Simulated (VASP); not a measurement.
Set up this calculation in VASP 6.6.1, as the native input.

```
Task                   : single point
Functional             : PBE
Potentials or basis    : VASP PAW PBE potentials, release 64 (Fe, Co)
Cutoff                 : 600 eV
k mesh                 : 18 × 18 × 18
Occupations            : gaussian, width 0.15 eV
Spin                   : collinear spin, ferromagnetic start
Starting moments       : [3.0, 2.2] μB
Fixed moment           : 5.2 μB
Dipole correction      : no
Further INCAR settings : ALGO = Normal; EDIFF = 1e-06; NBANDS = 20
```

The structure of FeCo lies in POSCAR:

```
FeCo
1.0
    2.6623959418      0.0000000000      0.0000000000
    0.0000000000      2.6623959418      0.0000000000
    0.0000000000      0.0000000000      2.6623959418
Fe Co
1 1
Direct
    0.5000000000      0.5000000000      0.5000000000
    0.0000000000      0.0000000000      0.0000000000
```

One way to write it, as run:

INCAR

```
SYSTEM = FeCo
PREC = Accurate
ENCUT = 600
EDIFF = 1E-6
ISMEAR = 0
SIGMA = 0.15
LREAL = .False.
LASPH = .True.
NELM = 200
ALGO = Normal
ISIF = 2
LWAVE = .False.
LCHARG = .True.
ISPIN = 2
MAGMOM = 3 2.2
LORBIT = 11
NUPDOWN = 5.2
LMAXMIX = 4
GGA = PE
LELF = .True.
LVHAR = .True.
NBANDS = 20
GGA_COMPAT = .False.
```

KPOINTS

```
Automatic mesh
0
Gamma
  18 18 18
  0 0 0
```

Potentials or basis: VASP PAW PBE potentials, release 64 (Fe, Co).

Launch:

```bash
$ cat potpaw_PBE.64/Fe/POTCAR potpaw_PBE.64/Co/POTCAR > POTCAR
$ mpirun -np 1 vasp_std > vasp.out
```

It gave:

```yaml
Pressure: 77.1 GPa
Net_moment: 5.20 μB per cell
Site_moments: Fe +3.04; Co +2.07 μB
Valence_electrons_inside_the_program's_atomic_spheres: Fe 7.63; Co 8.67
```

Caveat: the cell stands under pressure; the total moment is fixed, so each spin has its own Fermi level and the state may be an excited one.

Run time: 3 min on 1 thread of Intel Xeon 8259CL (shared host), peak memory 0.28 GiB.
